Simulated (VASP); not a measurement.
Input of a VASP 6.6.1 run:

File INCAR:

```
PREC = Accurate ; ENCUT = 750
EDIFF = 1E-6 ; ISMEAR = 0
SIGMA = 0.05 ; LREAL = F
LASPH = T ; NELM = 120
ALGO = Normal ; ISIF = 2
LWAVE = F ; LCHARG = F
NBANDS = 13 ; GGA_COMPAT = F
```

Contents of KPOINTS:

```
Automatic mesh
0
Gamma
  10 10 10
```

File POSCAR:

```
Li2O
1.0
    0.0000000000      2.2653921737      2.2653921737
    2.2653921737      0.0000000000      2.2653921737
    2.2653921737      2.2653921737      0.0000000000
Li O
2 1
Direct
    0.2708301417      0.2291698583      0.2291698583
    0.7708301417      0.7291698583      0.7291698583
   -0.0180712774      0.0180712774      0.0180712774
```

Potentials or basis: VASP PAW LDA potentials, release 64 (Li_sv, O).

The run is started by

```sh
$ cat potpaw_LDA.64/Li_sv/POTCAR potpaw_LDA.64/O/POTCAR > POTCAR
$ mpirun -np 1 vasp_std > vasp.out
```

**Question.** Predict the pressure.

**Answer.** -0.6 GPa.

**Question.** Predict the largest force.

**Answer.** 1.007 eV/Å.

**Question.** Estimate the band gap on the k mesh.

**Answer.** 4.81 eV, indirect (least direct gap 5.60 eV).

Stress tensor (GPa, compression positive):
```
-1.74  0.00  0.00
 0.00 -0.10  0.00
 0.00  0.00 -0.10
```

Caveat: forces of over 1 eV/Å act on the atoms, so gaps and moduli don't describe the material at rest. A k mesh can miss the band edges.

Time and hardware: the LDA single point behind this (3 atoms in its input) needed 50 s (wall time) on one MPI rank of Intel Xeon 6975P-C. The host was shared, so the time is rough.
